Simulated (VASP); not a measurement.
## Cr: single point with PBEsol

The system is Cr.

```xyz
2
Lattice="0.0000 2.5396 2.5396 2.5396 0.0000 2.5396 2.5396 2.5396 0.0000" Properties=species:S:1:pos:R:3 pbc="T T T"
Cr    0.6349    0.6349    0.6349
Cr    4.4442    4.4442    4.4442
```

This isn't the form of Cr at room conditions, which is bcc.

* Program: VASP 6.6.1
* Task: single point
* Functional: PBEsol
* Potentials or basis: VASP PAW PBE potentials, release 64 (Cr_pv)
* Cutoff: 500 eV
* k mesh: 12 × 12 × 12
* Occupations: fermi-dirac, width 0.1 eV
* Spin: no spin polarisation
* Dipole correction: no
* Further INCAR settings: ALGO = Normal; EDIFF = 1e-06; NBANDS = 19

The pressure is -4.0 GPa and the band gap on the k mesh is zero (bands 12 and 13 overlap by 0.50 eV).

Levels at points of the mesh, in eV from the Fermi level:
| k point | band 10 | band 11 | band 12 | band 13 | band 14 | band 15 |
| --- | --- | --- | --- | --- | --- | --- |
| (0.00, 0.00, 0.00) | -1.05 | -1.05 | -1.05 | 1.09 | 1.09 | 1.09 |
| (0.50, 0.00, 0.00) | -1.47 | -1.08 | -1.08 | -0.02 | 1.83 | 1.83 |
| (0.50, 0.50, 0.00) | -0.99 | -0.08 | -0.08 | 0.75 | 0.75 | 3.04 |

It took 40 s on 1 thread of Intel Xeon 8259CL (shared host), peak memory 0.17 GiB.

Caveat: the cell stands under tension; the PAW data sets were made with another functional, which shifts forces and pressure a little; the run has no spin polarisation. Spin polarisation is off, so any magnetic state and its effect on volume and gap are missing.
